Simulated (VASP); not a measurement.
ZnO, 4 atoms in the cell. Symmetry: P6_3mc, No. 186, hexagonal system. The conventional cell has a = 3.279 Å, b = 3.279 Å, c = 5.294 Å, α = 90.00°, β = 90.00°, γ = 120.00°. Zn (site symmetry 3m) has 4 O at 2.00 to 2.01 Å within 2.6 Å. Within 2.6 Å of O (site symmetry 3m) lie 4 Zn at 2.00 to 2.01 Å. 

- Program: VASP 6.6.1
- Task: single point
- Functional: PBE
- Potentials or basis: VASP PAW PBE potentials, release 64 (Zn, O)
- Cutoff: 600 eV
- k mesh: 9 × 9 × 6
- Occupations: gaussian, width 0.02 eV
- Spin: no spin polarisation
- Dipole correction: no
- Further INCAR settings: ALGO = Normal; EDIFF = 1e-06; NBANDS = 26

Potentials or basis: VASP PAW PBE potentials, release 64 (Zn, O).

Launch:

```sh
$ cat potpaw_PBE.64/Zn/POTCAR potpaw_PBE.64/O/POTCAR > POTCAR
$ mpirun -np 1 vasp_std > vasp.out
```

Hardware: 1 thread of Intel Xeon 8481C, on a shared host.

Question: Estimate the wall time of this run.

Answer: Run time: 81 s on 1 thread of Intel Xeon 8481C (shared host), peak memory 0.21 GiB. Counts: scf iterations 15, k points 48.
